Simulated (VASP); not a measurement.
# InSb (F-43m) in VASP: single point with PBE

Aim: the single point of InSb with PBE.

Everything below comes from runs of VASP 6.6.1. Logs are shortened: lines on timing, memory, paths and dates and some standing lists are left out, and cuts for length are marked.

## (1) The cell of the first run

The structure is cubic, space group F-43m (No. 216). The conventional cell has a = 6.478 Å, b = 6.478 Å, c = 6.478 Å, α = 90.00°, β = 90.00°, γ = 90.00°. Within 3.7 Å of In (site symmetry -43m) lie 4 Sb at 2.81 Å. Within 3.7 Å of Sb (site symmetry -43m) lie 4 In at 2.81 Å.

## (2) Single point, PBE

Input file INCAR:

```
ALGO     = Normal         # electronic algorithm
EDIFF    = 1E-6           # SCF threshold, eV
ENCUT    = 500            # plane-wave cutoff, eV
GGA      = PE             # functional
GGA_COMPAT= F            
ISIF     = 2              # what is computed and relaxed
ISMEAR   = 0              # smearing method
LASPH    = T              # aspherical terms in the spheres
LCHARG   = T              # write CHGCAR
LELF     = T              # ELF
LREAL    = F              # projectors in reciprocal space
LVHAR    = T            
LWAVE    = F              # write WAVECAR
NBANDS   = 16             # bands
NELM     = 120            # most SCF steps
PREC     = Accurate       # precision mode
SIGMA    = 0.05           # smearing width, eV
```

Input file KPOINTS:

```
k-points
0
Gamma
  6 6 6
```

Input file POSCAR:

```
InSb
1.0
    0.0000000000      3.2391003701      3.2391003701
    3.2391003701      0.0000000000      3.2391003701
    3.2391003701      3.2391003701      0.0000000000
In Sb
1 1
Direct
    0.0000000000      0.0000000000      0.0000000000
    0.7500000000      0.7500000000      0.7500000000
```

Potentials or basis: VASP PAW PBE potentials, release 64 (In_d, Sb).

Run with:

```sh
$ cat potpaw_PBE.64/In_d/POTCAR potpaw_PBE.64/Sb/POTCAR > POTCAR
$ mpirun -np 1 vasp_std > vasp.out
```

OUTCAR:

```text
EDIFF = 1E-6
   ENCUT = 500
   GGA = PE
   ISIF = 2
   ISMEAR = 0
   LASPH = T
   LREAL = F
   NELM = 120
   PREC = Accurate

 ion  position               nearest neighbor table
   1  0.000  0.000  0.000-   2 2.81   2 2.81   2 2.81   2 2.81
   2  0.750  0.750  0.750-   1 2.81   1 2.81   1 2.81   1 2.81

  LATTYP: Found a face centered cubic cell.
 ALAT       =     6.4782007402

  Lattice vectors:

 A1 = (   0.0000000000,   3.2391003701,   3.2391003701)
 A2 = (   3.2391003701,   0.0000000000,   3.2391003701)
 A3 = (   3.2391003701,   3.2391003701,   0.0000000000)

Analysis of symmetry for initial positions (statically):
=====================================================================
 Subroutine PRICEL returns:
 Original cell was already a primitive cell.

 Routine SETGRP: Setting up the symmetry group for a
 face centered cubic supercell.

 Subroutine GETGRP returns: Found 24 space group operations
 (whereof 24 operations were pure point group operations)
 out of a pool of 48 trial point group operations.

The static configuration has the point symmetry T_d .

Analysis of symmetry for dynamics (positions and initial velocities):
=====================================================================
 Subroutine PRICEL returns:
 Original cell was already a primitive cell.

 Routine SETGRP: Setting up the symmetry group for a
 face centered cubic supercell.

 Subroutine GETGRP returns: Found 24 space group operations
 (whereof 24 operations were pure point group operations)
 out of a pool of 48 trial point group operations.

The dynamic configuration has the point symmetry T_d .

 Subroutine INISYM returns: Found 24 space group operations
 (whereof 24 operations are pure point group operations),
 and found     1 'primitive' translations

----------------------------------------------------------------------------------------

                                     Primitive cell

  volume of cell :      67.9678

  direct lattice vectors                    reciprocal lattice vectors
     0.000000000  3.239100370  3.239100370    -0.154363849  0.154363849  0.154363849
     3.239100370  0.000000000  3.239100370     0.154363849 -0.154363849  0.154363849
     3.239100370  3.239100370  0.000000000     0.154363849  0.154363849 -0.154363849

  length of vectors
     4.580779673  4.580779673  4.580779673     0.267366029  0.267366029  0.267366029

  position of ions in fractional coordinates (direct lattice)
     0.000000000  0.000000000  0.000000000
     0.750000000  0.750000000  0.750000000

  ion indices of the primitive-cell ions
   primitive index   ion index
                 1           1
                 2           2

----------------------------------------------------------------------------------------

 KPOINTS: k-points

Automatic generation of k-mesh.
 Grid dimensions read from file:
 generate k-points for:    6    6    6

 Generating k-lattice:

  Cartesian coordinates                     Fractional coordinates (reciprocal lattice)
    -0.025727308  0.025727308  0.025727308     0.166666667  0.000000000  0.000000000
     0.025727308 -0.025727308  0.025727308     0.000000000  0.166666667  0.000000000
     0.025727308  0.025727308 -0.025727308     0.000000000  0.000000000  0.166666667

  Length of vectors
     0.044561005  0.044561005  0.044561005

  Shift w.r.t. Gamma in fractional coordinates (k-lattice)
     0.000000000  0.000000000  0.000000000

 Subroutine IBZKPT returns following result:
 ===========================================

 Found     16 irreducible k-points:

 Following reciprocal coordinates:
            Coordinates               Weight
  0.000000  0.000000  0.000000      1.000000
  0.166667  0.000000  0.000000      8.000000
  0.333333  0.000000  0.000000      8.000000
  0.500000  0.000000  0.000000      4.000000
  0.166667  0.166667  0.000000      6.000000
  0.333333  0.166667  0.000000     24.000000
[... 8 lines left out ...]
 -0.333333  0.333333  0.166667     24.000000
 -0.333333  0.500000  0.166667     12.000000
   k-points           NKPTS =     16   k-points in BZ     NKDIM =     16   number of bands    NBANDS=     16
   number of dos      NEDOS =    301   number of ions     NIONS =      2
   total plane-waves  NPLWV =  46656
   dimension x,y,z NGX =    36 NGY =   36 NGZ =   36
   dimension x,y,z NGXF=    72 NGYF=   72 NGZF=   72
   ions per type =               1   1
   NGX,Y,Z   is equivalent  to a cutoff of  13.07, 13.07, 13.07 a.u.
   NGXF,Y,Z  is equivalent  to a cutoff of  26.13, 26.13, 26.13 a.u.
 SYSTEM =  unknown system
   PREC   = accura    normal or accurate (medium, high low for compatibility)
   ISTART =      0    job   : 0-new  1-cont  2-samecut
   ICHARG =      2    charge: 1-file 2-atom 10-const
   ISPIN  =      1    spin polarized calculation?
   LNONCOLLINEAR =      F non collinear calculations
   LSORBIT =      F    spin-orbit coupling
   LASPH  =      T    aspherical Exc in radial PAW
   ENCUT  =  500.0 eV  36.75 Ry    6.06 a.u.   8.35  8.35  8.35*2*pi/ulx,y,z
   NELM   =    120;   NELMIN=  2; NELMDL= -5     # of ELM steps
   EDIFF  = 0.1E-05   stopping-criterion for ELM
   LREAL  =      F    real-space projection
   EDIFFG = 0.1E-04   stopping-criterion for IOM
   NSW    =      0    number of steps for IOM
   IBRION =     -1    ionic relax: 0-MD 1-quasi-New 2-CG
   NFREE  =      0    steps in history (QN), initial steepest desc. (CG)
   ISIF   =      2    stress and relaxation
   ISYM   =      2    0-nonsym 1-usesym 2-fastsym
   POTIM  = 0.5000    time-step for ionic-motion
   TEBEG  =    0.0;   TEEND  =   0.0 temperature during run
   PSTRESS=    0.0 pullay stress
   NELECT =      18.0000    total number of electrons
   NUPDOWN=      -1.0000    fix difference up-down
   EMIN   =  10.00;   EMAX   =-10.00  energy-range for DOS
   EFERMI =   0.00;   METHOD = LEGACY
   ISMEAR =     0;   SIGMA  =   0.05  broadening in eV -4-tet -1-fermi 0-gaus
   EFERMI_NEDOS =   21; number of points for ismear=-14 and -15
   IALGO  =     38    algorithm
   IMIX   =      4    mixing-type and parameters
     AMIX     =   0.40;   BMIX     =  1.00
     AMIX_MAG =   1.60;   BMIX_MAG =  1.00
  volume/ion in A,a.u.               =      33.98       229.33
  Fermi-wavevector in a.u.,A,eV,Ry     =   1.051311  1.986690 15.037908  1.105255
  Thomas-Fermi vector in A             =   2.186349
   LORBIT       =      0    0 simple, 1 ext, 2 COOP (PROOUT), +10 PAW based schemes
   GGA     = PE    functional components
   LHFCALC =     F    Hartree Fock is set to
   AEXX    =    0.0000 exact exchange contribution
   IVDW    =     0    specifies the selected vdW correction
   LEPSILON=     F    determine dielectric tensor
   LRPA    =     F    only Hartree local field effects (RPA)
 non-spin polarized calculation
 Gauss-broadening in eV      SIGMA  =   0.05
  energy-cutoff  :      500.00
  volume of cell :       67.97
 maximum number of plane-waves:      1759
 NGX is ok and might be reduce to    36

 number of electron      17.9999993 magnetization

 Free energy of the ion-electron system (eV)
  ---------------------------------------------------
  ext. energy  EPLUGINS =         0.00000000
  ---------------------------------------------------
  free energy    TOTEN  =        -6.88402953 eV

  energy without entropy =       -6.88367244  energy(sigma->0) =       -6.88385099

 E-fermi :   5.1320     XC(G=0):  -8.6829

 val. band max:        5.1168011446   @ k =   0.0000   0.0000   0.0000
 cond. band min:       5.6528919757   @ k =   0.5000   0.0000   0.0000
 fundamental gap:      0.5360908311
 Fermi energy:         5.1320295654

 k-point     1 :       0.0000    0.0000    0.0000
  band No.  band energies     occupation
      1      -9.4962      2.00000
      2      -9.4962      2.00000
      3      -9.4962      2.00000
      4      -9.4113      2.00000
      5      -9.4113      2.00000
      6      -5.6033      2.00000
[... 8 lines left out ...]
     15      13.3938      0.00000
     16      13.3938      0.00000

 k-point     2 :       0.1667    0.0000    0.0000
  band No.  band energies     occupation
      1      -9.5082      2.00000
      2      -9.4908      2.00000
      3      -9.4908      2.00000
      4      -9.4116      2.00000
      5      -9.4116      2.00000
      6      -5.3542      2.00000
[... 8 lines left out ...]
     15      12.4322      0.00000
     16      12.4322      0.00000

 k-point     3 :       0.3333    0.0000    0.0000
  band No.  band energies     occupation
      1      -9.5318      2.00000
      2      -9.4813      2.00000
      3      -9.4813      2.00000
      4      -9.4108      2.00000
      5      -9.4108      2.00000
      6      -4.7089      2.00000
[... 8 lines left out ...]
     15      12.8505      0.00000
     16      12.8505      0.00000

 k-point     4 :       0.5000    0.0000    0.0000
  band No.  band energies     occupation
      1      -9.5434      2.00000
      2      -9.4774      2.00000
      3      -9.4774      2.00000
      4      -9.4095      2.00000
      5      -9.4095      2.00000
      6      -4.2349      2.00000
[... 8 lines left out ...]
     15      14.3038      0.00000
     16      14.3038      0.00000

 k-point     5 :       0.1667    0.1667    0.0000
  band No.  band energies     occupation
      1      -9.5180      2.00000
      2      -9.4854      2.00000
      3      -9.4854      2.00000
      4      -9.4153      2.00000
      5      -9.4090      2.00000
      6      -5.2696      2.00000
[... 8 lines left out ...]
     15      12.5186      0.00000
     16      13.6722      0.00000

 k-point     6 :       0.3333    0.1667    0.0000
  band No.  band energies     occupation
      1      -9.5376      2.00000
      2      -9.4770      2.00000
      3      -9.4752      2.00000
      4      -9.4177      2.00000
      5      -9.4075      2.00000
      6      -4.7428      2.00000
[... 8 lines left out ...]
     15      13.4511      0.00000
     16      13.7922      0.00000
[... 115 lines left out ...]
 k-point    13 :       0.5000    0.5000    0.0000
  band No.  band energies     occupation
      1      -9.5762      2.00000
      2      -9.4521      2.00000
      3      -9.4521      2.00000
      4      -9.4308      2.00000
      5      -9.4022      2.00000
      6      -3.6229      2.00000
[... 8 lines left out ...]
     15      15.3238      0.00000
     16      15.7088      0.00000

 k-point    14 :       0.5000    0.3333    0.1667
  band No.  band energies     occupation
      1      -9.5527      2.00000
      2      -9.4706      2.00000
      3      -9.4650      2.00000
      4      -9.4197      2.00000
      5      -9.4074      2.00000
      6      -4.1808      2.00000
[... 8 lines left out ...]
     15      13.9580      0.00000
     16      15.3890      0.00000

 k-point    15 :      -0.3333    0.3333    0.1667
  band No.  band energies     occupation
      1      -9.5580      2.00000
      2      -9.4697      2.00000
      3      -9.4603      2.00000
      4      -9.4181      2.00000
      5      -9.4094      2.00000
      6      -3.7866      2.00000
[... 8 lines left out ...]
     15      14.7422      0.00000
     16      15.2111      0.00000

 k-point    16 :      -0.3333    0.5000    0.1667
  band No.  band energies     occupation
      1      -9.5668      2.00000
      2      -9.4631      2.00000
      3      -9.4542      2.00000
      4      -9.4238      2.00000
      5      -9.4066      2.00000
      6      -3.5951      2.00000
[... 8 lines left out ...]
     15      14.9012      0.00000
     16      15.6125      0.00000

------------------------ aborting loop because EDIFF is reached ----------------------------------------

  FORCE on cell =-STRESS in cart. coord.  units (eV):
  Direction    XX          YY          ZZ          XY          YZ          ZX
  --------------------------------------------------------------------------------------
  -------------------------------------------------------------------------------------
  Total        1.3565363      1.3565363      1.3565363      0.0000000      0.0000000     -0.0000000
  in kB       31.9770778     31.9770778     31.9770778      0.0000000      0.0000000     -0.0000000
  external PRESSURE =      31.9770778 kB  Pullay stress =       0.0000000 kB

 VOLUME and BASIS-vectors are now :
 -----------------------------------------------------------------------------
  energy-cutoff  :      500.00
  volume of cell :       67.97
      direct lattice vectors                 reciprocal lattice vectors
     0.000000000  3.239100370  3.239100370    -0.154363849  0.154363849  0.154363849
     3.239100370  0.000000000  3.239100370     0.154363849 -0.154363849  0.154363849
     3.239100370  3.239100370  0.000000000     0.154363849  0.154363849 -0.154363849

 POSITION                                       TOTAL-FORCE (eV/Angst)
 -----------------------------------------------------------------------------------
      0.00000      0.00000      0.00000        -0.000000     -0.000000     -0.000000
      4.85865      4.85865      4.85865         0.000000      0.000000      0.000000
 -----------------------------------------------------------------------------------
    total drift:                               -0.000000     -0.000000     -0.000000

  FREE ENERGIE OF THE ION-ELECTRON SYSTEM (eV)
  ---------------------------------------------------
  free  energy   TOTEN  =        -6.8840295318 eV

  energy  without entropy=       -6.8836724431  energy(sigma->0) =       -6.88385099
```

Run time: 14 s. Hardware: 1 thread of Intel Xeon 8481C, shared host; peak memory 0.21 GiB.

Results:

* Free energy: -6.8840 eV
* Pressure: 3.2 GPa
* Band gap on the k mesh: zero (filled and empty bands touch)

Levels at points of the mesh, in eV from the Fermi level:
| k point | band 6 | band 7 | band 8 | band 9 | band 10 | band 11 | band 12 | band 13 |
| --- | --- | --- | --- | --- | --- | --- | --- | --- |
| (0.00, 0.00, 0.00) | -10.74 | -0.20 | -0.02 | -0.02 | -0.02 | 2.94 | 2.94 | 2.94 |
| (0.50, 0.00, 0.00) | -9.37 | -5.64 | -1.02 | -1.02 | 0.52 | 3.79 | 3.79 | 6.08 |
| (0.50, 0.50, 0.00) | -8.75 | -5.94 | -2.28 | -2.28 | 1.31 | 1.33 | 8.14 | 8.14 |

Caveat: the cell stands under pressure; semilocal functionals underestimate gaps, and a narrow one can read as zero; spin-orbit coupling is left out, which moves the levels of the heavy elements.

The gap in the log of VASP goes by the Fermi energy; the results here count the filled bands.